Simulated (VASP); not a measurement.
# SnSe2 in VASP: a series of runs

Aim: see how the results for SnSe2 move with the level of theory and the settings. Levels: r2SCAN, PBE. Tasks: single point.

All numbers are computed with VASP 6.6.1; they aren't measurements. Logs are shortened: lines on timing, memory, paths and dates and some standing lists are left out, and cuts for length are marked.

**1. The cell of the first run**

The cell holds a slab with vacuum, 3 atoms: a = 3.950 Å, b = 3.950 Å, c = 30.065 Å, α = 90.00°, β = 90.00°, γ = 120.00°.

**2. Single point, r2SCAN (strain +3.0%)**

The input, POSCAR:

```
SnSe2
1.0
    3.9502491198      0.0000000000      0.0000000000
   -1.9751245599      3.4210160890      0.0000000000
    0.0000000000      0.0000000000     30.0650267632
Sn Se
1 2
Direct
    0.0000000000      0.0000000000      0.2993511388
    0.3333333333      0.6666666667      0.3504234630
    0.6666666667      0.3333333333      0.2482788146
```

The input, INCAR.step1:

```
SYSTEM = SnSe2
  ALGO = Normal
  DIPOL = 0.5 0.5 0.299
  EDIFF = 1E-4
  ENCUT = 520
  GGA = PE
  IDIPOL = 3
  ISMEAR = 0
  LASPH = .True.
  LCHARG = .False.
  LDIPOL = .True.
  LREAL = .False.
  LWAVE = .True.
  NBANDS = 20
  NELM = 100
  PREC = Accurate
  SIGMA = 0.01
```

The input, INCAR.step2:

```
SYSTEM = SnSe2
  ALGO = Normal
  DIPOL = 0.5 0.5 0.299
  EDIFF = 1E-6
  ENCUT = 520
  IDIPOL = 3
  ISIF = 2
  ISMEAR = 0
  ISTART = 1
  LASPH = .True.
  LCHARG = .False.
  LDIPOL = .True.
  LMIXTAU = .True.
  LREAL = .False.
  LWAVE = .False.
  METAGGA = R2SCAN
  NBANDS = 20
  NELM = 100
  PREC = Accurate
  SIGMA = 0.01
```

The input, KPOINTS:

```
k-points
0
Gamma
  12 12 1
  0 0 0
```

Potentials or basis: VASP PAW PBE potentials, release 64 (Sn_d, Se).

Command:

```console
$ cat potpaw_PBE.64/Sn_d/POTCAR potpaw_PBE.64/Se/POTCAR > POTCAR
$ cp INCAR.step1 INCAR
$ mpirun -np 1 vasp_std > vasp.out
$ cp INCAR.step2 INCAR
$ mpirun -np 1 vasp_std > vasp.out
```

OUTCAR:

```text
SYSTEM = SnSe2
   EDIFF = 1E-6
   ENCUT = 520
   ISIF = 2
   ISMEAR = 0
   ISTART = 1
   LASPH = .True.
   LREAL = .False.
   METAGGA = R2SCAN
   NELM = 100
   PREC = Accurate

 ion  position               nearest neighbor table
   1  0.000  0.000  0.299-   2 2.75   3 2.75   2 2.75   3 2.75   3 2.75   2 2.75
   2  0.333  0.667  0.350-   1 2.75   1 2.75   1 2.75
   3  0.667  0.333  0.248-   1 2.75   1 2.75   1 2.75

  LATTYP: Found a hexagonal cell.
 ALAT       =     3.9502491198
 C/A-ratio  =     7.6109191728

  Lattice vectors:

 A1 = (   3.9502491198,   0.0000000000,   0.0000000000)
 A2 = (  -1.9751245599,   3.4210160890,   0.0000000000)
 A3 = (   0.0000000000,   0.0000000000,  30.0650267632)

Analysis of symmetry for initial positions (statically):
=====================================================================
 Subroutine PRICEL returns:
 Original cell was already a primitive cell.

 Routine SETGRP: Setting up the symmetry group for a
 hexagonal supercell.

 Subroutine GETGRP returns: Found 12 space group operations
 (whereof  6 operations were pure point group operations)
 out of a pool of 24 trial point group operations.

The static configuration has the point symmetry C_3v.
 The point group associated with its full space group is D_3d.

Analysis of symmetry for dynamics (positions and initial velocities):
=====================================================================
 Subroutine PRICEL returns:
 Original cell was already a primitive cell.

 Routine SETGRP: Setting up the symmetry group for a
 hexagonal supercell.

 Subroutine GETGRP returns: Found 12 space group operations
 (whereof  6 operations were pure point group operations)
 out of a pool of 24 trial point group operations.

The dynamic configuration has the point symmetry C_3v.
 The point group associated with its full space group is D_3d.

 Subroutine INISYM returns: Found 12 space group operations
 (whereof  6 operations are pure point group operations),
 and found     1 'primitive' translations

----------------------------------------------------------------------------------------

                                     Primitive cell

  volume of cell :     406.2947

  direct lattice vectors                    reciprocal lattice vectors
     3.950249120  0.000000000  0.000000000     0.253148591  0.146155407  0.000000000
    -1.975124560  3.421016089  0.000000000     0.000000000  0.292310815  0.000000000
     0.000000000  0.000000000 30.065026763     0.000000000  0.000000000  0.033261238
[... 86 lines left out ...]
   ISIF   =      2    stress and relaxation
   ISYM   =      2    0-nonsym 1-usesym 2-fastsym
   POTIM  = 0.5000    time-step for ionic-motion
   TEBEG  =    0.0;   TEEND  =   0.0 temperature during run
   PSTRESS=    0.0 pullay stress
   NELECT =      26.0000    total number of electrons
   NUPDOWN=      -1.0000    fix difference up-down
   EMIN   =  10.00;   EMAX   =-10.00  energy-range for DOS
   EFERMI =   0.00;   METHOD = LEGACY
   ISMEAR =     0;   SIGMA  =   0.01  broadening in eV -4-tet -1-fermi 0-gaus
   EFERMI_NEDOS =   21; number of points for ismear=-14 and -15
   IALGO  =     38    algorithm
   IMIX   =      4    mixing-type and parameters
     AMIX     =   0.40;   BMIX     =  1.00
     AMIX_MAG =   1.60;   BMIX_MAG =  1.00
  volume/ion in A,a.u.               =     135.43       913.94
  Fermi-wavevector in a.u.,A,eV,Ry     =   0.654815  1.237422  5.833950  0.428783
  Thomas-Fermi vector in A             =   1.725494
   LORBIT       =      0    0 simple, 1 ext, 2 COOP (PROOUT), +10 PAW based schemes
   METAGGA = R2SCAN    functional components
   LHFCALC =     F    Hartree Fock is set to
   AEXX    =    0.0000 exact exchange contribution
   IVDW    =     0    specifies the selected vdW correction
   LEPSILON=     F    determine dielectric tensor
   LRPA    =     F    only Hartree local field effects (RPA)
 non-spin polarized calculation
 Gauss-broadening in eV      SIGMA  =   0.01
  energy-cutoff  :      520.00
  volume of cell :      406.29
 maximum number of plane-waves:     11049
 NGX is ok and might be reduce to    30
   NGX = 15   NGY = 15   NGZ =111

 dipolmoment           0.000000      0.000000      0.000001 electrons x Angstroem

 number of electron      26.0000011 magnetization

 dipolmoment           0.000000      0.000000     -0.000001 electrons x Angstroem

 Free energy of the ion-electron system (eV)
  ---------------------------------------------------
  ext. energy  EPLUGINS =         0.00000000
  ---------------------------------------------------
  free energy    TOTEN  =       -54.53106772 eV

  energy without entropy =      -54.53106772  energy(sigma->0) =      -54.53106772

 E-fermi :  -4.5882     XC(G=0):  -2.1811

 val. band max:       -4.6712518553   @ k =   0.1667  -0.0000   0.0000
 cond. band min:      -3.4462569830   @ k =   0.5000   0.0000   0.0000
 fundamental gap:      1.2249948723
 Fermi energy:        -4.5882132391

 k-point     1 :       0.0000    0.0000    0.0000
  band No.  band energies     occupation
      1     -26.2992      2.00000
      2     -26.2991      2.00000
      3     -26.2604      2.00000
      4     -26.2489      2.00000
      5     -26.2489      2.00000
      6     -18.2557      2.00000
[... 426 lines left out ...]
     19       4.5373      0.00000
     20       4.5373      0.00000

------------------------ aborting loop because EDIFF is reached ----------------------------------------

 vacuum level on the upper side and lower side of the slab       (xc-potential included)        -0.006        -0.006

  FORCE on cell =-STRESS in cart. coord.  units (eV):
  Direction    XX          YY          ZZ          XY          YZ          ZX
  --------------------------------------------------------------------------------------
  -------------------------------------------------------------------------------------
  Total       -1.8284410     -1.8284410      0.0341641     -0.0000000      0.0000000      0.0000000
  in kB       -7.2102504     -7.2102504      0.1347222     -0.0000000      0.0000000      0.0000000
  external PRESSURE =      -4.7619262 kB  Pullay stress =       0.0000000 kB

 VOLUME and BASIS-vectors are now :
 -----------------------------------------------------------------------------
  energy-cutoff  :      520.00
  volume of cell :      406.29
      direct lattice vectors                 reciprocal lattice vectors
     3.950249120  0.000000000  0.000000000     0.253148591  0.146155407  0.000000000
    -1.975124560  3.421016089  0.000000000     0.000000000  0.292310815  0.000000000
     0.000000000  0.000000000 30.065026763     0.000000000  0.000000000  0.033261238

 POSITION                                       TOTAL-FORCE (eV/Angst)
 -----------------------------------------------------------------------------------
      0.00000      0.00000      9.00000        -0.000000      0.000000      0.000000
     -0.00000      2.28068     10.53549         0.000000      0.000000      0.017557
      1.97512      1.14034      7.46451        -0.000000     -0.000000     -0.017557
 -----------------------------------------------------------------------------------
    total drift:                               -0.000001      0.000000      0.000168

  FREE ENERGIE OF THE ION-ELECTRON SYSTEM (eV)
  ---------------------------------------------------
  free  energy   TOTEN  =       -54.5310677169 eV

  energy  without entropy=      -54.5310677169  energy(sigma->0) =      -54.53106772

 vacuum level on the upper side and lower side of the slab         1.938         1.938
```

OUTCAR.step1:

```text
SYSTEM = SnSe2
   EDIFF = 1E-4
   ENCUT = 520
   GGA = PE
   ISMEAR = 0
   LASPH = .True.
   LREAL = .False.
   NELM = 100
   PREC = Accurate

[... 660 lines left out ...]
     -0.00000      2.28068     10.53549        -0.000000     -0.000000      0.292907
      1.97512      1.14034      7.46451         0.000000      0.000000     -0.292907
 -----------------------------------------------------------------------------------
    total drift:                               -0.000000     -0.000000     -0.000644

  FREE ENERGIE OF THE ION-ELECTRON SYSTEM (eV)
  ---------------------------------------------------
  free  energy   TOTEN  =       -11.8292434136 eV

  energy  without entropy=      -11.8292434136  energy(sigma->0) =      -11.82924341

 vacuum level on the upper side and lower side of the slab         1.663         1.655
```

OSZICAR.step1:

```text
N       E                     dE             d eps       ncg     rms          rms(c)
DAV:   1     0.170565804371E+03    0.17057E+03   -0.10239E+04   912   0.956E+02
DAV:   2     0.819170091158E+01   -0.16237E+03   -0.15823E+03  1024   0.204E+02
DAV:   3    -0.115699973964E+02   -0.19762E+02   -0.19691E+02   980   0.829E+01
DAV:   4    -0.121182855474E+02   -0.54829E+00   -0.54730E+00  1028   0.165E+01
DAV:   5    -0.121301976525E+02   -0.11912E-01   -0.11912E-01  1112   0.253E+00    0.461E+00
DAV:   6    -0.118461912781E+02    0.28401E+00   -0.62539E-01  1184   0.761E+00    0.300E+00
DAV:   7    -0.118326047766E+02    0.13587E-01   -0.23947E-01   876   0.299E+00    0.562E-01
DAV:   8    -0.118286495876E+02    0.39552E-02   -0.27782E-02   928   0.159E+00    0.288E-01
DAV:   9    -0.118292205774E+02   -0.57099E-03   -0.27104E-03   868   0.329E-01    0.645E-02
DAV:  10    -0.118292434136E+02   -0.22836E-04   -0.12306E-04   740   0.102E-01
   1 F= -.11829243E+02 E0= -.11829243E+02  d E =-.309391E-59
```

It took 23 min on 1 thread of Intel Xeon Platinum 8375C at 2.90GHz (Ice Lake), shared host; peak memory 0.59 GiB.

Results:

```
Free energy            : -54.5311 eV
Largest force          : 0.018 eV/Å
Band gap on the k mesh : 1.23 eV (least direct gap 1.45 eV)
```

Forces in eV/Å, atoms in the order of the input:
```
Sn   0.000  0.000  0.000
Se   0.000  0.000  0.018
Se   0.000  0.000 -0.018
```

Caveat: the cell differs from its parent crystal (strain +3.0%); the PAW data sets were made with another functional, which shifts forces and pressure a little; spin-orbit coupling is left out, which moves the levels of the heavy elements.

[end of part 1 of 2]
